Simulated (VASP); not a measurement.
Here is a VASP 6.6.1 calculation.

Contents of INCAR:

```
SYSTEM = RbCl
PREC = Accurate
ENCUT = 500
EDIFF = 1E-6
ISMEAR = -1
SIGMA = 0.05
LREAL = .False.
LASPH = .True.
NELM = 120
ALGO = Normal
ISIF = 2
LWAVE = .False.
LCHARG = .False.
GGA = CA
NBANDS = 15
GGA_COMPAT = .False.
```

File KPOINTS:

```
Automatic mesh
0
Gamma
  7 7 7
  0 0 0
```

The input POSCAR:

```
RbCl
1.0
    0.0000000000      3.3170838881      3.3170838881
    3.3170838881      0.0000000000      3.3170838881
    3.3170838881      3.3170838881      0.0000000000
Rb Cl
1 1
Direct
    0.0000000000      0.0000000000      0.0000000000
    0.5000000000      0.5000000000      0.5000000000
```

Potentials or basis: VASP PAW LDA potentials, release 64 (Rb_sv, Cl).

Launch:

```sh
$ cat potpaw_LDA.64/Rb_sv/POTCAR potpaw_LDA.64/Cl/POTCAR > POTCAR
$ mpirun -np 1 vasp_std > vasp.out
```

Task: Estimate the pressure.

Result: -1.9 GPa.

Task: Predict the band gap on the k mesh.

Result: 4.49 eV.

Caveat: an odd mesh through Γ misses points on the zone boundary, where band edges can lie.

The LDA single point behind this (2 atoms in its input) took 20 s on one MPI rank of AMD EPYC 7R43 (Zen 3). The host was shared with other jobs.
